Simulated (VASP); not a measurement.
# Ca10Ti3Zn7 (P1) in VASP: single point with PBE

Aim: the single point of Ca10Ti3Zn7 with PBE.

Everything below comes from runs of VASP 6.6.1. Logs are shortened: lines on timing, memory, paths and dates and some standing lists are left out, and cuts for length are marked.

## 1. The cell of the first run

The typed cell holds 20 atoms: a = 8.733 Å, b = 7.780 Å, c = 8.718 Å, α = 70.41°, β = 78.86°, γ = 75.18°.

## 2. Single point, PBE

INCAR

```
  PREC = Accurate
  ENCUT = 520
  EDIFF = 1E-6
  ISMEAR = 0
  SIGMA = 0.1
  LREAL = Auto
  LASPH = True
  NELM = 80
  ALGO = Normal
  ISIF = 2
  LWAVE = False
  LCHARG = False
  GGA = PE
  ISYM = 0
  NBANDS = 126
```

KPOINTS

```
Automatic mesh
0
Gamma
  2 2 2
  0.5 0.5 0.5
```

POSCAR

```
Ca10Ti3Zn7
1.0
   -6.1545838544      5.9588195937     -1.6980525122
   -5.2763279001     -0.9256265453      5.6413296314
    1.4638647032      5.7900387458      6.3508047379
Ca Ti Zn
10 3 7
Direct
    0.9852621478      1.0230471610     -0.0382658143
    0.4384031561      0.5701968391      0.9207761436
    0.0513314925      0.5368965082      0.1652931801
    0.7387887862      0.2796980538      0.2156123083
    0.3526308709      0.8419216592      0.2148573078
    0.3972893868      0.4053595102      0.5763083183
    0.5272249495      0.9097839197      0.5240270166
    0.0943245314      0.1702508607      0.5363286794
    0.9583728547      0.7799903059      0.4690974511
    0.7614449185      0.7657295448      0.8638727665
    0.5555527955      0.1291292343     -0.0487052269
    0.0412628269      0.4380858416      0.8098537520
    0.2468187335      0.2615948068      0.9718862098
    0.3852218001      0.2361130201      0.2322933815
    0.7132470704      0.8405876895      0.1996143040
    0.7405563135      0.5264895320      0.4454830394
    0.7356549832      0.1512626398      0.6167236085
    0.1606424141      0.7383425738      0.7425681366
    0.7548813825      0.3964611961      0.7607305678
    0.3461605649      0.9992209050      0.8274785114
```

Potentials or basis: VASP PAW PBE potentials, release 64 (Ca_sv, Ti_sv, Zn).

The run is started by

```sh
$ cat potpaw_PBE.64/Ca_sv/POTCAR potpaw_PBE.64/Ti_sv/POTCAR potpaw_PBE.64/Zn/POTCAR > POTCAR
$ mpirun -np 1 vasp_std > vasp.out
```

OUTCAR:

```text
PREC = Accurate
   ENCUT = 520
   EDIFF = 1E-6
   ISMEAR = 0
   LREAL = Auto
   LASPH = True
   NELM = 80
   ISIF = 2
   GGA = PE
   ISYM = 0

 ion  position               nearest neighbor table
   1  0.985  0.023  0.962-
   2  0.438  0.570  0.921-  18 2.91  19 3.05  20 3.08
   3  0.051  0.537  0.165-
   4  0.739  0.280  0.216-
   5  0.353  0.842  0.215-
   6  0.397  0.405  0.576-
   7  0.527  0.910  0.524-  20 3.01
   8  0.094  0.170  0.536-  17 3.11
   9  0.958  0.780  0.469-
  10  0.761  0.766  0.864-  17 3.03  15 3.10
  11  0.556  0.129  0.951-  13 2.62  15 2.82  20 2.82  14 2.87  19 2.92
  12  0.041  0.438  0.810-  13 2.35  18 2.64  19 2.73
  13  0.247  0.262  0.972-  12 2.35  11 2.62  20 2.63  14 2.70
  14  0.385  0.236  0.232-  13 2.70  11 2.87
  15  0.713  0.841  0.200-  16 2.65  11 2.82  10 3.10
  16  0.741  0.526  0.445-  19 2.61  15 2.65  17 2.80
  17  0.736  0.151  0.617-  19 2.66  16 2.80  10 3.03   8 3.11
  18  0.161  0.738  0.743-  12 2.64   2 2.91
  19  0.755  0.396  0.761-  16 2.61  17 2.66  12 2.73  11 2.92   2 3.05
  20  0.346  0.999  0.827-  13 2.63  11 2.82   7 3.01   2 3.08

IMPORTANT INFORMATION: All symmetrisations will be switched off!
NOSYMM: (Re-)initialisation of all symmetry stuff for point group C_1.

----------------------------------------------------------------------------------------

                                     Primitive cell

  volume of cell :     535.6673

  direct lattice vectors                    reciprocal lattice vectors
    -6.154583854  5.958819594 -1.698052512    -0.071951366  0.077972045 -0.054502400
    -5.276327900 -0.925626545  5.641329631    -0.089001314 -0.068327568  0.082809214
     1.463864703  5.790038746  6.350804738     0.059820537  0.081542259  0.069329480

  length of vectors
     8.733259169  7.779525732  8.717807601     0.119277619  0.139453420  0.122614083

  position of ions in fractional coordinates (direct lattice)
     0.985262148  0.023047161  0.961734186
     0.438403156  0.570196839  0.920776144
     0.051331492  0.536896508  0.165293180
     0.738788786  0.279698054  0.215612308
     0.352630871  0.841921659  0.214857308
     0.397289387  0.405359510  0.576308318
[... 12 lines left out ...]
     0.754881383  0.396461196  0.760730568
     0.346160565  0.999220905  0.827478511

  ion indices of the primitive-cell ions
   primitive index   ion index
                 1           1
                 2           2
                 3           3
                 4           4
                 5           5
                 6           6
[... 12 lines left out ...]
                19          19
                20          20

----------------------------------------------------------------------------------------

 KPOINTS: Automatic mesh

Automatic generation of k-mesh.
 Grid dimensions read from file:
 generate k-points for:    2    2    2

 Generating k-lattice:

  Cartesian coordinates                     Fractional coordinates (reciprocal lattice)
    -0.035975683  0.038986023 -0.027251200     0.500000000  0.000000000  0.000000000
    -0.044500657 -0.034163784  0.041404607     0.000000000  0.500000000  0.000000000
     0.029910269  0.040771129  0.034664740    -0.000000000  0.000000000  0.500000000

  Length of vectors
     0.059638810  0.069726710  0.061307042

  Shift w.r.t. Gamma in fractional coordinates (k-lattice)
     0.500000000  0.500000000  0.500000000

 Subroutine IBZKPT returns following result:
 ===========================================

 Found      4 irreducible k-points:

 Following reciprocal coordinates:
            Coordinates               Weight
  0.250000  0.250000  0.250000      2.000000
 -0.250000  0.250000  0.250000      2.000000
  0.250000 -0.250000  0.250000      2.000000
 -0.250000 -0.250000  0.250000      2.000000
   k-points           NKPTS =      4   k-points in BZ     NKDIM =      4   number of bands    NBANDS=    126
   number of dos      NEDOS =    301   number of ions     NIONS =     20
   total plane-waves  NPLWV = 294000
   dimension x,y,z NGX =    70 NGY =   60 NGZ =   70
   dimension x,y,z NGXF=   140 NGYF=  120 NGZF=  140
   ions per type =              10   3   7
   NGX,Y,Z   is equivalent  to a cutoff of  13.33, 12.82, 13.35 a.u.
   NGXF,Y,Z  is equivalent  to a cutoff of  26.65, 25.64, 26.70 a.u.
 SYSTEM =  unknown system
   PREC   = accura    normal or accurate (medium, high low for compatibility)
   ISTART =      0    job   : 0-new  1-cont  2-samecut
   ICHARG =      2    charge: 1-file 2-atom 10-const
   ISPIN  =      1    spin polarized calculation?
   LNONCOLLINEAR =      F non collinear calculations
   LSORBIT =      F    spin-orbit coupling
   LASPH  =      T    aspherical Exc in radial PAW
   ENCUT  =  520.0 eV  38.22 Ry    6.18 a.u.  16.24 14.46 16.21*2*pi/ulx,y,z
   NELM   =     80;   NELMIN=  2; NELMDL= -5     # of ELM steps
   EDIFF  = 0.1E-05   stopping-criterion for ELM
   LREAL  =      T    real-space projection
   EDIFFG = 0.1E-04   stopping-criterion for IOM
   NSW    =      0    number of steps for IOM
   IBRION =     -1    ionic relax: 0-MD 1-quasi-New 2-CG
   NFREE  =      0    steps in history (QN), initial steepest desc. (CG)
   ISIF   =      2    stress and relaxation
   ISYM   =      0    0-nonsym 1-usesym 2-fastsym
   POTIM  = 0.5000    time-step for ionic-motion
   TEBEG  =    0.0;   TEEND  =   0.0 temperature during run
   PSTRESS=    0.0 pullay stress
   NELECT =     220.0000    total number of electrons
   NUPDOWN=      -1.0000    fix difference up-down
   EMIN   =  10.00;   EMAX   =-10.00  energy-range for DOS
   EFERMI =   0.00;   METHOD = LEGACY
   ISMEAR =     0;   SIGMA  =   0.10  broadening in eV -4-tet -1-fermi 0-gaus
   EFERMI_NEDOS =   21; number of points for ismear=-14 and -15
   IALGO  =     38    algorithm
   IMIX   =      4    mixing-type and parameters
     AMIX     =   0.40;   BMIX     =  1.00
     AMIX_MAG =   1.60;   BMIX_MAG =  1.00
  volume/ion in A,a.u.               =      26.78       180.74
  Fermi-wavevector in a.u.,A,eV,Ry     =   1.216888  2.299585 20.147738  1.480817
  Thomas-Fermi vector in A             =   2.352227
   LORBIT       =      0    0 simple, 1 ext, 2 COOP (PROOUT), +10 PAW based schemes
   GGA     = PE    functional components
   LHFCALC =     F    Hartree Fock is set to
   AEXX    =    0.0000 exact exchange contribution
   IVDW    =     0    specifies the selected vdW correction
   LEPSILON=     F    determine dielectric tensor
   LRPA    =     F    only Hartree local field effects (RPA)
 non-spin polarized calculation
 Gauss-broadening in eV      SIGMA  =   0.10
  energy-cutoff  :      520.00
  volume of cell :      535.67
 maximum number of plane-waves:     14430
 NGX is ok and might be reduce to    70

 number of electron     219.9999997 magnetization

 Free energy of the ion-electron system (eV)
  ---------------------------------------------------
  ext. energy  EPLUGINS =         0.00000000
  ---------------------------------------------------
  free energy    TOTEN  =       -50.48690583 eV

  energy without entropy =      -50.40700587  energy(sigma->0) =      -50.44695585

 E-fermi :   2.8908     XC(G=0):  -9.1143

 val. band max:        2.8533625946   @ k =  -0.2500  -0.2500   0.2500
 cond. band min:       2.9484548070   @ k =  -0.2500   0.2500   0.2500
 fundamental gap:      0.0950922124
 Fermi energy:         2.8907660131

 k-point     1 :       0.2500    0.2500    0.2500
  band No.  band energies     occupation
      1     -54.1277      2.00000
      2     -53.8945      2.00000
      3     -53.5221      2.00000
      4     -38.8676      2.00000
      5     -38.7632      2.00000
      6     -38.7144      2.00000
[... 114 lines left out ...]
    121       3.8524      0.00000
    122       3.9308      0.00000

 k-point     2 :      -0.2500    0.2500    0.2500
  band No.  band energies     occupation
      1     -54.1277      2.00000
      2     -53.8945      2.00000
      3     -53.5221      2.00000
      4     -38.8676      2.00000
      5     -38.7632      2.00000
      6     -38.7144      2.00000
[... 114 lines left out ...]
    121       3.9422      0.00000
    122       3.9739      0.00000

 k-point     3 :       0.2500   -0.2500    0.2500
  band No.  band energies     occupation
      1     -54.1277      2.00000
      2     -53.8945      2.00000
      3     -53.5221      2.00000
      4     -38.8676      2.00000
      5     -38.7632      2.00000
      6     -38.7144      2.00000
[... 114 lines left out ...]
    121       3.8682      0.00000
    122       3.9403      0.00000

 k-point     4 :      -0.2500   -0.2500    0.2500
  band No.  band energies     occupation
      1     -54.1277      2.00000
      2     -53.8945      2.00000
      3     -53.5221      2.00000
      4     -38.8676      2.00000
      5     -38.7632      2.00000
      6     -38.7144      2.00000
[... 114 lines left out ...]
    121       3.8462      0.00000
    122       3.9084      0.00000
 [bands above 122 left out]

------------------------ aborting loop because EDIFF is reached ----------------------------------------

  FORCE on cell =-STRESS in cart. coord.  units (eV):
  Direction    XX          YY          ZZ          XY          YZ          ZX
  --------------------------------------------------------------------------------------
  -------------------------------------------------------------------------------------
  Total        0.3196691      0.1907089      0.3880102      0.0523597      0.0033004     -0.0503225
  in kB        0.9561282      0.5704091      1.1605359      0.1566075      0.0098715     -0.1505143
  external PRESSURE =       0.8956910 kB  Pullay stress =       0.0000000 kB

 VOLUME and BASIS-vectors are now :
 -----------------------------------------------------------------------------
  energy-cutoff  :      520.00
  volume of cell :      535.67
      direct lattice vectors                 reciprocal lattice vectors
    -6.154583854  5.958819594 -1.698052512    -0.071951366  0.077972045 -0.054502400
    -5.276327900 -0.925626545  5.641329631    -0.089001314 -0.068327568  0.082809214
     1.463864703  5.790038746  6.350804738     0.059820537  0.081542259  0.069329480

 POSITION                                       TOTAL-FORCE (eV/Angst)
 -----------------------------------------------------------------------------------
     -4.77763     11.41814      4.56478         0.008385      0.003907     -0.005103
     -4.35884      7.41591      8.31991        -0.006062     -0.021640      0.010344
     -2.90680      0.76596      3.99139        -0.003332     -0.005086      0.008018
     -5.70709      5.39182      1.69268        -0.000495      0.004188     -0.001466
     -6.29803      2.56599      5.51529        -0.001894     -0.008028      0.003528
     -3.74032      5.32901      5.27217        -0.007033      0.000341      0.002223
[... 12 lines left out ...]
     -5.62423      8.53589      5.78599        -0.010957      0.013018     -0.002087
     -6.19137      5.92894     10.30429         0.002012      0.007420      0.018295
 -----------------------------------------------------------------------------------
    total drift:                                0.009277      0.006928     -0.005284

  FREE ENERGIE OF THE ION-ELECTRON SYSTEM (eV)
  ---------------------------------------------------
  free  energy   TOTEN  =       -50.4869058315 eV

  energy  without entropy=      -50.4070058739  energy(sigma->0) =      -50.44695585
```

It took 12 min on 1 thread of Intel Xeon Platinum 8488C (Sapphire Rapids), shared host; peak memory 0.7 GiB.

What came out:

- Free energy: -50.4869 eV
- Pressure: 0.1 GPa
- Largest force: 0.035 eV/Å

Forces in eV/Å, atoms in the order of the input:
```
Ca   0.008  0.004 -0.005
Ca  -0.006 -0.022  0.010
Ca  -0.003 -0.005  0.008
Ca   0.000  0.004 -0.001
Ca  -0.002 -0.008  0.004
Ca  -0.007  0.000  0.002
Ca  -0.002 -0.017 -0.010
Ca  -0.004  0.005 -0.002
Ca   0.002 -0.011 -0.005
Ca   0.003  0.000 -0.007
Ti  -0.005  0.003 -0.013
Ti  -0.015 -0.024  0.020
Ti   0.019  0.016 -0.019
Zn   0.020  0.010  0.006
Zn  -0.006  0.009  0.003
Zn   0.004 -0.007 -0.003
Zn   0.010  0.001 -0.006
Zn  -0.007  0.022  0.001
Zn  -0.011  0.013 -0.002
Zn   0.002  0.007  0.018
```

Levels at points of the mesh, in eV from the Fermi level:
```tsv
k point	band 108	band 109	band 110	band 111	band 112	band 113
(0.25, 0.25, 0.25)	-0.21	-0.15	-0.06	0.07	0.13	0.24
```

Caveat: the k points lie up to 0.44 Å⁻¹ apart.
